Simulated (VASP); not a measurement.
# Mo (Im-3m) in VASP: single point with PBE

Aim: the single point of Mo with PBE.

All numbers are computed with VASP 6.6.1; they aren't measurements. Logs are shortened: lines on timing, memory, paths and dates and some standing lists are left out, and cuts for length are marked.

### 1 The cell of the first run

Symmetry: Im-3m, No. 229, cubic system. Conventional cell: a = 3.163 Å, b = 3.163 Å, c = 3.163 Å, α = 90.00°, β = 90.00°, γ = 90.00°. Mo (site symmetry m-3m) has 14 Mo at 2.74 to 3.16 Å within 3.6 Å.

### 2 Single point, PBE

INCAR

```
PREC     = Accurate       # precision mode
ENCUT    = 500            # plane-wave cutoff, eV
EDIFF    = 1E-6           # SCF threshold, eV
ISMEAR   = 0              # smearing method
SIGMA    = 0.1            # smearing width, eV
LREAL    = F              # projectors in reciprocal space
LASPH    = T              # aspherical terms in the spheres
NELM     = 120            # most SCF steps
ALGO     = Normal         # electronic algorithm
ISIF     = 2              # what is computed and relaxed
LWAVE    = F              # write WAVECAR
LCHARG   = F              # write CHGCAR
GGA      = PE             # functional
NBANDS   = 13             # bands
GGA_COMPAT= F
```

KPOINTS

```
regular mesh
0
Gamma
  8 8 8
```

POSCAR

```
Mo
1.0
   -1.5816435599      1.5816435599      1.5816435599
    1.5816435599     -1.5816435599      1.5816435599
    1.5816435599      1.5816435599     -1.5816435599
Mo
1
Direct
    0.0000000000      0.0000000000      0.0000000000
```

Potentials or basis: VASP PAW PBE potentials, release 64 (Mo_sv).

Started as:

```sh
$ cat potpaw_PBE.64/Mo_sv/POTCAR > POTCAR
$ mpirun -np 1 vasp_std > vasp.out
```

OUTCAR:

```text
PREC = Accurate
   ENCUT = 500
   EDIFF = 1E-6
   ISMEAR = 0
   LREAL = F
   LASPH = T
   NELM = 120
   ISIF = 2
   GGA = PE

 ion  position               nearest neighbor table
   1  0.000  0.000  0.000-

  LATTYP: Found a body centered cubic cell.
 ALAT       =     3.1632871198

  Lattice vectors:

 A1 = (  -1.5816435599,   1.5816435599,   1.5816435599)
 A2 = (   1.5816435599,  -1.5816435599,   1.5816435599)
 A3 = (   1.5816435599,   1.5816435599,  -1.5816435599)

Analysis of symmetry for initial positions (statically):
=====================================================================
 Subroutine PRICEL returns:
 Original cell was already a primitive cell.

 Routine SETGRP: Setting up the symmetry group for a
 body centered cubic supercell.

 Subroutine GETGRP returns: Found 48 space group operations
 (whereof 48 operations were pure point group operations)
 out of a pool of 48 trial point group operations.

The static configuration has the point symmetry O_h .

Analysis of symmetry for dynamics (positions and initial velocities):
=====================================================================
 Subroutine PRICEL returns:
 Original cell was already a primitive cell.

 Routine SETGRP: Setting up the symmetry group for a
 body centered cubic supercell.

 Subroutine GETGRP returns: Found 48 space group operations
 (whereof 48 operations were pure point group operations)
 out of a pool of 48 trial point group operations.

The dynamic configuration has the point symmetry O_h .

 Subroutine INISYM returns: Found 48 space group operations
 (whereof 48 operations are pure point group operations),
 and found     1 'primitive' translations

----------------------------------------------------------------------------------------

                                     Primitive cell

  volume of cell :      15.8265

  direct lattice vectors                    reciprocal lattice vectors
    -1.581643560  1.581643560  1.581643560     0.000000000  0.316126852  0.316126852
     1.581643560 -1.581643560  1.581643560     0.316126852  0.000000000  0.316126852
     1.581643560  1.581643560 -1.581643560     0.316126852  0.316126852  0.000000000

  length of vectors
     2.739487005  2.739487005  2.739487005     0.447070882  0.447070882  0.447070882

  position of ions in fractional coordinates (direct lattice)
     0.000000000  0.000000000  0.000000000

  ion indices of the primitive-cell ions
   primitive index   ion index
                 1           1

----------------------------------------------------------------------------------------

 KPOINTS: regular mesh

Automatic generation of k-mesh.
 Grid dimensions read from file:
 generate k-points for:    8    8    8

 Generating k-lattice:

  Cartesian coordinates                     Fractional coordinates (reciprocal lattice)
     0.000000000  0.039515857  0.039515857     0.125000000  0.000000000  0.000000000
     0.039515857  0.000000000  0.039515857     0.000000000  0.125000000  0.000000000
     0.039515857  0.039515857  0.000000000     0.000000000  0.000000000  0.125000000

  Length of vectors
     0.055883860  0.055883860  0.055883860

  Shift w.r.t. Gamma in fractional coordinates (k-lattice)
     0.000000000  0.000000000  0.000000000

 Subroutine IBZKPT returns following result:
 ===========================================

 Found     29 irreducible k-points:

 Following reciprocal coordinates:
            Coordinates               Weight
  0.000000  0.000000  0.000000      1.000000
  0.125000  0.000000  0.000000     12.000000
  0.250000  0.000000  0.000000     12.000000
  0.375000  0.000000  0.000000     12.000000
  0.500000  0.000000  0.000000      6.000000
  0.125000  0.125000  0.000000     24.000000
[... 16 lines left out ...]
 -0.250000  0.250000  0.250000      6.000000
 -0.375000  0.375000  0.250000     24.000000
 [... further k-points ...]
   k-points           NKPTS =     29   k-points in BZ     NKDIM =     29   number of bands    NBANDS=     13
   number of dos      NEDOS =    301   number of ions     NIONS =      1
   total plane-waves  NPLWV =   8000
   dimension x,y,z NGX =    20 NGY =   20 NGZ =   20
   dimension x,y,z NGXF=    40 NGYF=   40 NGZF=   40
   ions per type =               1
   NGX,Y,Z   is equivalent  to a cutoff of  12.14, 12.14, 12.14 a.u.
   NGXF,Y,Z  is equivalent  to a cutoff of  24.27, 24.27, 24.27 a.u.
 SYSTEM =  unknown system
   PREC   = accura    normal or accurate (medium, high low for compatibility)
   ISTART =      0    job   : 0-new  1-cont  2-samecut
   ICHARG =      2    charge: 1-file 2-atom 10-const
   ISPIN  =      1    spin polarized calculation?
   LNONCOLLINEAR =      F non collinear calculations
   LSORBIT =      F    spin-orbit coupling
   LASPH  =      T    aspherical Exc in radial PAW
   ENCUT  =  500.0 eV  36.75 Ry    6.06 a.u.   4.99  4.99  4.99*2*pi/ulx,y,z
   NELM   =    120;   NELMIN=  2; NELMDL= -5     # of ELM steps
   EDIFF  = 0.1E-05   stopping-criterion for ELM
   LREAL  =      F    real-space projection
   EDIFFG = 0.1E-04   stopping-criterion for IOM
   NSW    =      0    number of steps for IOM
   IBRION =     -1    ionic relax: 0-MD 1-quasi-New 2-CG
   NFREE  =      0    steps in history (QN), initial steepest desc. (CG)
   ISIF   =      2    stress and relaxation
   ISYM   =      2    0-nonsym 1-usesym 2-fastsym
   POTIM  = 0.5000    time-step for ionic-motion
   TEBEG  =    0.0;   TEEND  =   0.0 temperature during run
   PSTRESS=    0.0 pullay stress
   NELECT =      14.0000    total number of electrons
   NUPDOWN=      -1.0000    fix difference up-down
   EMIN   =  10.00;   EMAX   =-10.00  energy-range for DOS
   EFERMI =   0.00;   METHOD = LEGACY
   ISMEAR =     0;   SIGMA  =   0.10  broadening in eV -4-tet -1-fermi 0-gaus
   EFERMI_NEDOS =   21; number of points for ismear=-14 and -15
   IALGO  =     38    algorithm
   IMIX   =      4    mixing-type and parameters
     AMIX     =   0.40;   BMIX     =  1.00
     AMIX_MAG =   1.60;   BMIX_MAG =  1.00
  volume/ion in A,a.u.               =      15.83       106.80
  Fermi-wavevector in a.u.,A,eV,Ry     =   1.571528  2.969758 33.602328  2.469701
  Thomas-Fermi vector in A             =   2.673099
   LORBIT       =      0    0 simple, 1 ext, 2 COOP (PROOUT), +10 PAW based schemes
   GGA     = PE    functional components
   LHFCALC =     F    Hartree Fock is set to
   AEXX    =    0.0000 exact exchange contribution
   IVDW    =     0    specifies the selected vdW correction
   LEPSILON=     F    determine dielectric tensor
   LRPA    =     F    only Hartree local field effects (RPA)
 non-spin polarized calculation
 Gauss-broadening in eV      SIGMA  =   0.10
  energy-cutoff  :      500.00
  volume of cell :       15.83
 maximum number of plane-waves:       420
   NGX =  9   NGY =  9   NGZ =  9

 number of electron      14.0000004 magnetization

 Free energy of the ion-electron system (eV)
  ---------------------------------------------------
  ext. energy  EPLUGINS =         0.00000000
  ---------------------------------------------------
  free energy    TOTEN  =       -10.91527148 eV

  energy without entropy =      -10.91101030  energy(sigma->0) =      -10.91314089

 E-fermi :  12.2705     XC(G=0): -13.3224

 val. band max:       12.2647573519   @ k =  -0.2500   0.2500   0.1250
 cond. band min:      12.3722546356   @ k =   0.3750   0.0000   0.0000
 fundamental gap:      0.1074972837
 Fermi energy:        12.2705465212

 k-point     1 :       0.0000    0.0000    0.0000
  band No.  band energies     occupation
      1     -48.8952      2.00000
      2     -22.1889      2.00000
      3     -22.1889      2.00000
      4     -22.1889      2.00000
      5       5.2001      2.00000
      6      11.0489      2.00000
      7      11.0489      2.00000
      8      11.0489      2.00000
      9      14.0289      0.00000
     10      14.0289      0.00000
     11      27.2078      0.00000
     12      27.2078      0.00000
     13      27.2078      0.00000

 k-point     2 :       0.1250    0.0000    0.0000
  band No.  band energies     occupation
      1     -48.8591      2.00000
      2     -22.3978      2.00000
      3     -22.2538      2.00000
      4     -22.1904      2.00000
      5       5.8515      2.00000
      6      10.6921      2.00000
      7      10.9605      2.00000
      8      11.6784      2.00000
      9      13.6045      0.00000
     10      14.0472      0.00000
     11      27.6103      0.00000
     12      28.3077      0.00000
     13      28.3267      0.00000

 k-point     3 :       0.2500    0.0000    0.0000
  band No.  band energies     occupation
      1     -48.7708      2.00000
      2     -22.8842      2.00000
      3     -22.4076      2.00000
      4     -22.1941      2.00000
      5       7.1598      2.00000
      6       9.9370      2.00000
      7      10.8459      2.00000
      8      13.4250      0.00000
      9      13.5074      0.00000
     10      14.1864      0.00000
     11      27.1533      0.00000
     12      28.4351      0.00000
     13      31.2923      0.00000
[... 305 lines left out ...]
 k-point    23 :      -0.2500    0.2500    0.2500
  band No.  band energies     occupation
      1     -48.6642      2.00000
      2     -22.9097      2.00000
      3     -22.6452      2.00000
      4     -22.6452      2.00000
      5       8.6666      2.00000
      6       9.7768      2.00000
      7      11.7783      2.00000
      8      11.7783      2.00000
      9      13.2476      0.00000
     10      15.7558      0.00000
     11      27.5265      0.00000
     12      30.5289      0.00000
     13      30.8329      0.00000

 k-point    24 :      -0.3750    0.3750    0.2500
  band No.  band energies     occupation
      1     -48.5876      2.00000
      2     -23.1885      2.00000
      3     -22.8076      2.00000
      4     -22.6849      2.00000
      5       8.5168      2.00000
      6       9.0697      2.00000
      7      11.7735      2.00000
      8      12.5956      0.00000
      9      15.2259      0.00000
     10      17.3083      0.00000
     11      26.0443      0.00000
     12      28.0614      0.00000
     13      29.1538      0.00000

 [... further k-points ...]
[... 5 lines left out ...]
  --------------------------------------------------------------------------------------
  -------------------------------------------------------------------------------------
  Total        0.0503692      0.0503692      0.0503692     -0.0000000      0.0000000     -0.0000000
  in kB        5.0990527      5.0990527      5.0990527     -0.0000000      0.0000000     -0.0000000
  external PRESSURE =       5.0990527 kB  Pullay stress =       0.0000000 kB

 VOLUME and BASIS-vectors are now :
 -----------------------------------------------------------------------------
  energy-cutoff  :      500.00
  volume of cell :       15.83
      direct lattice vectors                 reciprocal lattice vectors
    -1.581643560  1.581643560  1.581643560     0.000000000  0.316126852  0.316126852
     1.581643560 -1.581643560  1.581643560     0.316126852  0.000000000  0.316126852
     1.581643560  1.581643560 -1.581643560     0.316126852  0.316126852  0.000000000

 POSITION                                       TOTAL-FORCE (eV/Angst)
 -----------------------------------------------------------------------------------
      0.00000      0.00000      0.00000         0.000000     -0.000000     -0.000000
 -----------------------------------------------------------------------------------
    total drift:                                0.000000     -0.000000      0.000000

  FREE ENERGIE OF THE ION-ELECTRON SYSTEM (eV)
  ---------------------------------------------------
  free  energy   TOTEN  =       -10.9152714844 eV

  energy  without entropy=      -10.9110102974  energy(sigma->0) =      -10.91314089
```

Run time: 4.4 s. Hardware: 1 thread of Intel Xeon 8481C, shared host; peak memory 0.12 GiB.

What came out:

```yaml
Free_energy: -10.9153 eV
Pressure: 0.5 GPa
Band_gap_on_the_k_mesh: zero (bands 7 and 8 overlap by 5.25 eV)
```

The gap in the log of VASP goes by the Fermi energy; the results here count the filled bands.